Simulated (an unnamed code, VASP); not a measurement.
Two plane-wave programs on WS2

```
S W
1.0
     3.15808    0.00000    0.00000
    -1.57904    2.73498    0.00000
     0.00000    0.00000   24.54000
S W
2 1
Direct
  0.66667 0.33333 0.31302
  0.66667 0.33333 0.44018
  0.33333 0.66667 0.37659
```

Alike in both runs: task single point; functional PBEsol; dispersion D4; k mesh 12 × 12 × 1; occupations gaussian, width 0.04 eV; no spin polarisation.

|  | VASP | unnamed code |
| --- | --- | --- |
| version | VASP 6.6.1 | unnamed code |
| potentials or method | VASP PAW PBE potentials, release 64 (S, W_sv), cutoff 400 eV | scalar-relativistic, plane waves, PAW |
| valence electrons in the cell | 26 | 26 |

```tsv
	VASP	unnamed code	unnamed code less VASP
gap on the k mesh at the Fermi level (eV)	1.88	1.87	-0.003
least direct gap on the mesh (eV)	1.88	1.87	-0.003
rms of the force components (eV/Å)	0.011	0.004	-0.0070
```

VASP's potentials were made for PBE, not for PBEsol, and the unnamed code warns of the same on its side.

Spin-orbit coupling is off throughout.

How long it took:

- unnamed code: 5.3 s of wall time on 2 threads of an Intel Xeon Platinum 8375C (Ice Lake), started by `dft run input.yaml --threads 2 --pin off --max-ram 5120MiB --backend cpu --events-out ev --progress --plain --runs-dir out`.

Each run was timed once on a host shared with other jobs, which can slow it. A time includes anything else that the run computed. The unnamed code was a development build. These times show the scale of the cost.
